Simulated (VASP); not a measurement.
# InSb in VASP: a series of runs

InSb is run at these levels: PBE+D3(BJ); tasks: single point.

All numbers are computed with VASP 6.6.1; they aren't measurements. Logs are shortened: lines on timing, memory, paths and dates and some standing lists are left out, and cuts for length are marked.

## Step 1: The cell of the first run

The cell holds a slab with vacuum, 4 atoms: a = 4.645 Å, b = 4.645 Å, c = 19.049 Å, α = 90.00°, β = 90.00°, γ = 120.00°.

## Step 2: Single point, PBE+D3(BJ) (layers slid over each other, then relaxed in part)

File INCAR:

```
SYSTEM = InSb
PREC = Accurate
ENCUT = 400
EDIFF = 1E-6
ISMEAR = 0
SIGMA = 0.05
LREAL = .FALSE.
LASPH = .TRUE.
NELM = 120
ALGO = Normal
ISIF = 2
LWAVE = .FALSE.
LCHARG = .TRUE.
LDIPOL = .TRUE.
IDIPOL = 3
DIPOL = 0.5 0.5 0.354
GGA = PE
IVDW = 12
LELF = .TRUE.
LVHAR = .TRUE.
LVACPOTAV = .TRUE.
NBANDS = 26
GGA_COMPAT = .FALSE.
NELMDL = -8
```

File KPOINTS:

```
regular mesh
0
G
  6 6 1
  0 0 0
```

File POSCAR:

```
InSb
1.0
    4.6453220953      0.0000000000      0.0000000000
   -2.3226610477      4.0229669433      0.0000000000
    0.0000000000      0.0000000000     19.0491157136
In Sb
2 2
Direct
    0.3333333333      0.6666666667      0.2841301088
    0.8888888889      1.2222222222      0.4741749980
    0.6666666667      0.3333333333      0.2362314381
    0.5555555556      1.5555555556      0.4231425123
```

Potentials or basis: VASP PAW PBE potentials, release 64 (In_d, Sb).

Command:

```
cat potpaw_PBE.64/In_d/POTCAR potpaw_PBE.64/Sb/POTCAR > POTCAR
mpirun -np 1 vasp_std > vasp.out
```

OUTCAR:

```text
SYSTEM = InSb
   PREC = Accurate
   ENCUT = 400
   EDIFF = 1E-6
   ISMEAR = 0
   LREAL = .FALSE.
   LASPH = .TRUE.
   NELM = 120
   ISIF = 2
   GGA = PE
   IVDW = 12
   NELMDL = -8
 IVDW          = 12

 ion  position               nearest neighbor table
   1  0.333  0.667  0.284-   3 2.83   3 2.83   3 2.83   4 2.98
   2  0.889  0.222  0.474-   4 2.85   4 2.85   4 2.85
   3  0.667  0.333  0.236-   1 2.83   1 2.83   1 2.83
   4  0.556  0.556  0.423-   2 2.85   2 2.85   2 2.85   1 2.98

  LATTYP: Found a hexagonal cell.
 ALAT       =     4.6453220953
 C/A-ratio  =     4.1007093422

  Lattice vectors:

 A1 = (   4.6453220953,   0.0000000000,   0.0000000000)
 A2 = (  -2.3226610477,   4.0229669433,   0.0000000000)
 A3 = (   0.0000000000,   0.0000000000,  19.0491157136)

Analysis of symmetry for initial positions (statically):
=====================================================================
 Subroutine PRICEL returns:
 Original cell was already a primitive cell.

 Routine SETGRP: Setting up the symmetry group for a
 hexagonal supercell.

 Subroutine GETGRP returns: Found  1 space group operations
 (whereof  1 operations were pure point group operations)
 out of a pool of 24 trial point group operations.

The static configuration has the point symmetry C_1 .

Analysis of symmetry for dynamics (positions and initial velocities):
=====================================================================
 Subroutine PRICEL returns:
 Original cell was already a primitive cell.

 Routine SETGRP: Setting up the symmetry group for a
 hexagonal supercell.

 Subroutine GETGRP returns: Found  1 space group operations
 (whereof  1 operations were pure point group operations)
 out of a pool of 24 trial point group operations.

The dynamic configuration has the point symmetry C_1 .

 Subroutine INISYM returns: Found  1 space group operations
 (whereof  1 operations are pure point group operations),
 and found     1 'primitive' translations

----------------------------------------------------------------------------------------

                                     Primitive cell

  volume of cell :     355.9894

  direct lattice vectors                    reciprocal lattice vectors
     4.645322095  0.000000000  0.000000000     0.215270326  0.124286380  0.000000000
    -2.322661048  4.022966943  0.000000000     0.000000000  0.248572761  0.000000000
     0.000000000  0.000000000 19.049115714     0.000000000  0.000000000  0.052495875

[... 84 lines left out ...]
   EDIFFG = 0.1E-04   stopping-criterion for IOM
   NSW    =      0    number of steps for IOM
   IBRION =     -1    ionic relax: 0-MD 1-quasi-New 2-CG
   NFREE  =      0    steps in history (QN), initial steepest desc. (CG)
   ISIF   =      2    stress and relaxation
   ISYM   =      2    0-nonsym 1-usesym 2-fastsym
   POTIM  = 0.5000    time-step for ionic-motion
   TEBEG  =    0.0;   TEEND  =   0.0 temperature during run
   PSTRESS=    0.0 pullay stress
   NELECT =      36.0000    total number of electrons
   NUPDOWN=      -1.0000    fix difference up-down
   EMIN   =  10.00;   EMAX   =-10.00  energy-range for DOS
   EFERMI =   0.00;   METHOD = LEGACY
   ISMEAR =     0;   SIGMA  =   0.05  broadening in eV -4-tet -1-fermi 0-gaus
   EFERMI_NEDOS =   21; number of points for ismear=-14 and -15
   IALGO  =     38    algorithm
   IMIX   =      4    mixing-type and parameters
     AMIX     =   0.40;   BMIX     =  1.00
     AMIX_MAG =   1.60;   BMIX_MAG =  1.00
  volume/ion in A,a.u.               =      89.00       600.58
  Fermi-wavevector in a.u.,A,eV,Ry     =   0.762717  1.441326  7.915011  0.581737
  Thomas-Fermi vector in A             =   1.862240
   LORBIT       =      0    0 simple, 1 ext, 2 COOP (PROOUT), +10 PAW based schemes
   GGA     = PE    functional components
   LHFCALC =     F    Hartree Fock is set to
   AEXX    =    0.0000 exact exchange contribution
   IVDW    =    12    specifies the selected vdW correction
   LEPSILON=     F    determine dielectric tensor
   LRPA    =     F    only Hartree local field effects (RPA)
 non-spin polarized calculation
 Gauss-broadening in eV      SIGMA  =   0.05
  energy-cutoff  :      400.00
  volume of cell :      355.99
 maximum number of plane-waves:      6493
   NGX = 15   NGY = 15   NGZ = 63

 number of electron      35.9999988 magnetization

 dipolmoment           0.000000      0.000000     -0.098048 electrons x Angstroem

 Free energy of the ion-electron system (eV)
  ---------------------------------------------------
  ext. energy  EPLUGINS =         0.00000000
  ---------------------------------------------------
  free energy    TOTEN  =       -12.51153551 eV

  energy without entropy =      -12.50829720  energy(sigma->0) =      -12.50991635

 E-fermi :  -0.6969     XC(G=0):  -4.0329

 val. band max:       -0.7494434661   @ k =   0.1667   0.3333   0.0000
 cond. band min:      -0.6921836599   @ k =   0.5000  -0.0000   0.0000
 fundamental gap:      0.0572598062
 Fermi energy:        -0.6969033429

 k-point     1 :       0.0000    0.0000    0.0000
  band No.  band energies     occupation
      1     -15.4280      2.00000
      2     -15.3996      2.00000
      3     -15.3907      2.00000
      4     -15.3340      2.00000
      5     -15.3247      2.00000
      6     -15.1590      2.00000
[... 569 lines left out ...]
     25       4.4095      0.00000
     26       4.8915      0.00000

------------------------ aborting loop because EDIFF is reached ----------------------------------------

 Edisp (eV)   -0.90865

 E8    (eV) :    -0.4564

  FORCE on cell =-STRESS in cart. coord.  units (eV):
  Direction    XX          YY          ZZ          XY          YZ          ZX
  --------------------------------------------------------------------------------------
  -------------------------------------------------------------------------------------
  Total       0.03688    -0.27444    -0.04205    -0.45644     0.09188     0.05821
  in kB       0.16596    -1.23515    -0.18926    -2.05427     0.41351     0.26200
  external pressure =       -0.42 kB  Pullay stress =        0.00 kB

 VOLUME and BASIS-vectors are now :
 -----------------------------------------------------------------------------
  energy-cutoff  :      400.00
  volume of cell :      355.99
      direct lattice vectors                 reciprocal lattice vectors
     4.645322095  0.000000000  0.000000000     0.215270326  0.124286380  0.000000000
    -2.322661048  4.022966943  0.000000000     0.000000000  0.248572761  0.000000000
     0.000000000  0.000000000 19.049115714     0.000000000  0.000000000  0.052495875

 POSITION                                       TOTAL-FORCE (eV/Angst)
 -----------------------------------------------------------------------------------
     -0.00000      2.68198      5.41243        -0.152384      0.131191      0.004461
      3.61303      0.89399      9.03261         0.175620     -0.116932      0.007847
      2.32266      1.34099      4.50000         0.144788     -0.155278     -0.003005
      1.29037      2.23498      8.06049        -0.168023      0.141020     -0.009303
 -----------------------------------------------------------------------------------
    total drift:                               -0.000108     -0.000037      0.000591

  FREE ENERGIE OF THE ION-ELECTRON SYSTEM (eV)
  ---------------------------------------------------
  free  energy   TOTEN  =       -13.4201882813 eV

  energy  without entropy=      -13.4169499679  energy(sigma->0) =      -13.41856912

 vacuum level on the upper side and lower side of the slab         3.123         4.072
```

Run time: 7 min. Hardware: 1 thread of Intel Xeon 8481C, shared host; peak memory 0.39 GiB.

What came out:

| Quantity | Value |
| --- | --- |
| Free energy | -13.4202 eV |
| Largest force | 0.220 eV/Å |
| Band gap on the k mesh | zero (bands 18 and 19 overlap by 0.15 eV) |
| Dispersion energy per atom | -0.227 eV |

Forces on the atoms (eV/Å):
```
In  -0.152  0.131  0.004
In   0.176 -0.117  0.008
Sb   0.145 -0.155 -0.003
Sb  -0.168  0.141 -0.009
```

Caveat: the cell differs from its parent crystal (layers slid over each other, then relaxed in part); spin-orbit coupling is left out, which moves the levels of the heavy elements.

## Step 3: Single point, PBE+D3(BJ) (layers slid over each other, then relaxed in part)

File INCAR:

```
SYSTEM = InSb
PREC     = Accurate       ! precision mode
ENCUT    = 400            ! plane-wave cutoff, eV
EDIFF    = 1E-6           ! SCF threshold, eV
ISMEAR   = 0              ! smearing method
SIGMA    = 0.05           ! smearing width, eV
LREAL    = .FALSE.        ! projectors in reciprocal space
LASPH    = .TRUE.         ! aspherical terms in the spheres
NELM     = 120            ! most SCF steps
ALGO     = Normal         ! electronic algorithm
ISIF     = 2              ! what is computed and relaxed
LWAVE    = .FALSE.        ! write WAVECAR
LCHARG   = .TRUE.         ! write CHGCAR
LDIPOL   = .TRUE.       
IDIPOL   = 3            
DIPOL    = 0.5 0.5 0.353
GGA      = PE             ! functional
IVDW     = 12             ! dispersion correction
LELF     = .TRUE.         ! ELF
LVHAR    = .TRUE.       
LVACPOTAV= .TRUE.       
NBANDS   = 26             ! bands
GGA_COMPAT= .FALSE.      
NELMDL   = -8
```

KPOINTS is that of step 2.

File POSCAR:

```
InSb
1.0
    4.6453220953      0.0000000000      0.0000000000
   -2.3226610477      4.0229669433      0.0000000000
    0.0000000000      0.0000000000     19.0491157136
In Sb
2 2
Direct
    0.3333333333      0.6666666667      0.2870134908
    1.3333333333      0.5555555556      0.4701869456
    0.6666666667      0.3333333333      0.2362314381
    1.0000000000      0.8888888889      0.4179735285
```

Potentials or basis: VASP PAW PBE potentials, release 64 (In_d, Sb).

Command:

```
cat potpaw_PBE.64/In_d/POTCAR potpaw_PBE.64/Sb/POTCAR > POTCAR
mpirun -np 1 vasp_std > vasp.out
```

Wall time 4.6 min (1 thread of Intel Xeon (Emerald Rapids), shared host); peak memory 0.4 GiB.

Results (log left out):

```yaml
Free_energy: -13.4122 eV
Largest_force: 0.198 eV/Å
Band_gap_on_the_k_mesh: zero (bands 18 and 19 overlap by 0.07 eV)
Dispersion_energy_per_atom: -0.232 eV
```

Forces in eV/Å, atoms in the order of the input:
```
In  -0.090  0.177  0.001
In   0.060 -0.121  0.004
Sb   0.042 -0.114 -0.001
Sb  -0.012  0.058 -0.004
```

Levels at points of the mesh, in eV from the Fermi level:
| k point | band 16 | band 17 | band 18 | band 19 | band 20 | band 21 |
| --- | --- | --- | --- | --- | --- | --- |
| (0.00, 0.00, 0.00) | -0.38 | -0.02 | 0.06 | 0.64 | 0.95 | 2.01 |
| (0.50, 0.00, 0.00) | -1.40 | -1.16 | -0.92 | 0.70 | 1.13 | 2.15 |
| (0.00, 0.50, 0.00) | -1.46 | -1.00 | -0.84 | 0.59 | 0.86 | 2.24 |
| (0.50, 0.50, 0.00) | -1.65 | -0.95 | -0.87 | 0.45 | 1.45 | 2.21 |

Caveat: the cell differs from its parent crystal (layers slid over each other, then relaxed in part); spin-orbit coupling is left out, which moves the levels of the heavy elements.

## Step 4: Single point, PBE+D3(BJ) (layers slid over each other, then relaxed in part)

File INCAR:

```
  PREC = Accurate
  ENCUT = 400
  EDIFF = 1E-6
  ISMEAR = 0
  SIGMA = 0.05
  LREAL = False
  LASPH = True
  NELM = 120
  ALGO = Normal
  ISIF = 2
  LWAVE = False
  LCHARG = False
  LDIPOL = True
  IDIPOL = 3
  DIPOL = 0.5 0.5 0.349
  GGA = PE
  IVDW = 12
  NBANDS = 26
  GGA_COMPAT = False
  NELMDL = -8
```

File KPOINTS:

```
Automatic mesh
0
Gamma
  6 6 1
```

File POSCAR:

```
InSb
1.0
    4.6453220953      0.0000000000      0.0000000000
   -2.3226610477      4.0229669433      0.0000000000
    0.0000000000      0.0000000000     19.0491157136
In Sb
2 2
Direct
    0.3333333333      0.6666666667      0.2866154294
    0.7777777778      0.7777777778      0.4686313325
    0.6666666667      0.3333333333      0.2362314381
    0.4444444444      1.1111111111      0.4031921784
```

Command:

```
cat potpaw_PBE.64/In_d/POTCAR potpaw_PBE.64/Sb/POTCAR > POTCAR
mpirun -np 1 vasp_std > vasp.out
```

Run time: 4.9 min. Hardware: 1 thread of Intel Xeon 8481C, shared host; peak memory 0.4 GiB.

It converged, with:

- Free energy: -13.4706 eV
- Largest force: 0.413 eV/Å
- Band gap on the k mesh: zero (bands 18 and 19 overlap by 0.11 eV)
- Dispersion energy per atom: -0.235 eV

Forces on the atoms (eV/Å):
```
In  -0.022 -0.413 -0.001
In   0.084  0.260  0.005
Sb   0.048  0.291 -0.006
Sb  -0.109 -0.139  0.002
```

Levels at points of the mesh, in eV from the Fermi level:
```tsv
k point	band 14	band 15	band 16	band 17	band 18	band 19	band 20	band 21	band 22	band 23
(0.00, 0.00, 0.00)	-2.28	-1.30	-0.81	-0.63	-0.31	0.40	1.00	1.65	2.86	3.12
(0.50, 0.00, 0.00)	-4.97	-2.77	-2.18	-1.36	-0.54	-0.11	0.54	1.98	3.42	3.92
(0.00, 0.50, 0.00)	-5.10	-2.40	-2.05	-1.81	-1.08	0.85	1.05	1.77	2.59	4.22
(0.50, 0.50, 0.00)	-4.86	-2.84	-1.84	-1.73	-0.92	0.37	1.15	2.08	2.52	4.15
```

Caveat: the cell differs from its parent crystal (layers slid over each other, then relaxed in part); spin-orbit coupling is left out, which moves the levels of the heavy elements.

## Step 5: The runs side by side

| cell | gap on the mesh (eV) | largest force (eV/Å) |
| --- | --- | --- |
| as given, atomic positions A | none | 0.22 |
| as given, atomic positions B | none | 0.20 |
| as given, atomic positions C | none | 0.41 |

Alike in all rows: task single point; level PBE+D3(BJ); potentials or basis VASP PAW PBE potentials, release 64 (In_d, Sb); no spin polarisation; k mesh 6 × 6 × 1; cutoff (eV) 400; smearing gaussian 0.05 eV.

Caveats: spin-orbit coupling is left out, which moves the levels of the heavy elements.

Absolute energies hang on the potentials; compare differences alone.

The gap in the log of VASP goes by the Fermi energy; the results here count the filled bands.